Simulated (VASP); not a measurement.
Runs of VASP 6.6.1 on AlP. The structure is that of space group F-43m (No. 216), or close to it. The cells are those of the table. 

```tsv
cell	gap on the mesh (eV)	pressure (GPa)
a = 3.887 Å, angles 60.0°, 2 atoms	1.48	(a)
a = 3.858, b = 3.858, c = 3.868 Å, angles 59.9, 59.9, 60.2°, 2 atoms	1.41	0.5
a = 3.858 Å, angles 60.3°, 2 atoms	1.41	0.0
a = 3.868 Å, angles 60.0°, 2 atoms	1.45	0.0
a = 3.878 Å, angles 59.7°, 2 atoms	1.43	0.0
a = 3.878, b = 3.878, c = 3.868 Å, angles 60.1, 60.1, 59.8°, 2 atoms	(b)	-0.4
a = 3.849 Å, angles 60.0°, 2 atoms	1.42	1.4
```

Alike in all rows: task single point; level PBEsol; potentials or basis VASP PAW PBE potentials, release 64 (Al, P); no spin polarisation; k mesh 8 × 8 × 8; cutoff (eV) 500; smearing gaussian 0.01 eV.

Question: Fill in the values left out.

Answer: (a) -1.2; (b) 1.44.

Caveats: the PAW data sets were made with another functional, which shifts forces and pressure a little.

A k mesh can miss the band edges.

Cost: 7 timed runs behind this (PBEsol single point; inputs of 2 atoms) needed 8 to 15 s of wall time each (median 14 s), on one MPI rank of Intel Xeon Platinum 8375C (Ice Lake). Launch command: `mpirun -np 1 vasp_std > vasp.out`. The hosts were shared with other jobs, which can slow a run.
